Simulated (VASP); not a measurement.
Write the native input for VASP 6.6.1 that does the following.

```yaml
Task: single point
Functional: PBE
Potentials_or_basis: VASP PAW PBE potentials, release 64 (Al, O)
Cutoff: 520 eV
k_mesh: 6 × 6 × 4
Occupations: gaussian, width 0.1 eV
Spin: no spin polarisation
Dipole_correction: no
Further_INCAR_settings: ALGO = Normal; EDIFF = 1e-06; NBANDS = 35
```

The structure of Al2O3 lies in POSCAR:

```
Al2O3
1.0
    3.0555526554     -0.0000024387      0.0000247245
   -0.0000029732      3.5404818185     -0.0000856097
    0.0000627194     -0.0001781268      9.0742242559
Al O
4 6
Direct
    0.2431221781      0.7621939027      0.8716222851
    1.2431476039      0.7622156579      0.3060125084
   -0.2568646399      0.5109064086      0.5888123481
    0.7431556698      0.2593974877      0.0888438213
    0.7431432672      0.7500918299      0.4082328475
    0.7431509110      0.7592264097      0.0888812225
    0.2431344870      0.2856684310      0.5888270675
   -0.2568718891      0.7500763418      0.7694091576
    0.2431306284      0.2584588049      0.9468847269
    0.2431517836      0.2584647259      0.2307740151
```

The input as run:

INCAR

```
SYSTEM = Al2O3
  PREC = Accurate
  ENCUT = 520
  EDIFF = 1E-6
  ISMEAR = 0
  SIGMA = 0.1
  LREAL = .False.
  LASPH = .True.
  NELM = 100
  ALGO = Normal
  ISIF = 2
  LWAVE = .False.
  LCHARG = .False.
  GGA = PE
  NBANDS = 35
```

KPOINTS

```
regular mesh
0
Gamma
  6 6 4
  0 0 0
```

Potentials or basis: VASP PAW PBE potentials, release 64 (Al, O).

The run is started by

```sh
$ cat potpaw_PBE.64/Al/POTCAR potpaw_PBE.64/O/POTCAR > POTCAR
$ mpirun -np 1 vasp_std > vasp.out
```

It gave:

| Property | Result |
| --- | --- |
| Pressure | 0.0 GPa |
| Largest force | 0.024 eV/Å |
| Band gap on the k mesh | 3.66 eV, indirect (least direct gap 4.18 eV) |

Wall time 4 min on 1 thread of Intel(R) Xeon(R) Platinum 8259CL CPU @ 2.50GHz (Skylake/Cascade Lake), on a shared host, peak memory 0.31 GiB.
